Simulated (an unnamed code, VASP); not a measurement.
B in VASP and in the unnamed code

File INCAR:

```
PREC = Accurate
ENCUT = 1230
EDIFF = 1E-7
ISMEAR = 0
SIGMA = 0.1
LREAL = False
LASPH = True
NELM = 120
ALGO = Normal
ISIF = 3
LWAVE = False
LCHARG = False
GGA = PE
IBRION = 2
NSW = 90
EDIFFG = -0.04
GGA_COMPAT = False
NELMIN = 4
```

The input KPOINTS:

```
regular mesh
0
Gamma
  10 8 8
```

POSCAR

```
B
1.0
    1.7656872500      0.0000000000      0.0000000000
    0.0000000000      2.0904689100      0.0000000000
   -0.7062761400      0.0000000000      1.9213275100
B
1
Direct
    0.0000000000      0.5000000000      0.5000000000
```

Input for the unnamed code:

```yaml
crystal:
  lattice:
    - [1.76568725, 0.0, 0.0]
    - [0.0, 2.09046891, 0.0]
    - [-0.70627614, 0.0, 1.92132751]
  atoms:
    - { symbol: B, position: [0.0, 0.5, 0.5] }
basis:
  ecutwfc: 420
kpoints:
  mp_grid: { grid: [10, 8, 8] }
hamiltonian:
  xc: pbe
scf:
  occupations: { method: gaussian, width: 0.1 }
  lower_state_search: "off"
output:
  forces: true
  stress: true
  eigenvalues: true
relax:
  adjacent_minimum: "off"
  f_tol: 0.04
  max_steps: 70
  cell: { stress_tol: 0.4 }
```

Alike in both runs: task relaxation of cell and atoms; functional PBE; k mesh 10 × 8 × 8; occupations gaussian, width 0.1 eV; no spin polarisation.

|  | VASP | unnamed code |
| --- | --- | --- |
| version | VASP 6.6.1 | unnamed code |
| potentials or method | VASP PAW PBE potentials, release 64 (B_h), cutoff 1230 eV | scalar-relativistic, plane waves, PAW |
| valence electrons in the cell | 3 | 3 |

The unnamed code gave:

- gap on the k mesh at the Fermi level, each at its own relaxed structure (eV): none
- relaxed volume (Å³/atom): 11.76
- relaxed length of the cell vector where the two differ most in proportion (Å): 4.433

Q: Estimate VASP's values.

A: gap on the k mesh at the Fermi level, each at its own relaxed structure (eV): none; relaxed volume (Å³/atom): 9.09; relaxed length of the cell vector where the two differ most in proportion (Å): 3.357.

A gap of «none» marks a metal or a gap that the smearing closes. One of these differences is far larger than is usual between the two programs; its cause wasn't traced.

The k mesh is coarse, so the values compare programs but aren't converged. Noted on VASP's run: the volume moved by over 15 %.

Run times:

|  | VASP | unnamed code |
| --- | --- | --- |
| wall time | not given | 32 s |
| run on | 1 core | 1 thread |
| processor | Intel Xeon Platinum 8488C (Sapphire Rapids) | Intel Xeon 6975P-C (Granite Rapids) |
| launch command | `mpirun -np 1 vasp_std > vasp.out` | `dft run input.yaml --threads 1 --pin off --max-ram 2560MiB --backend cpu --events-out ev --progress --plain --runs-dir out` |

Each run was timed once on a host shared with other jobs, which can slow it. The unnamed code's time covers its whole relaxation, of 52 steps. The unnamed code was a development build. These times show the scale of the cost.
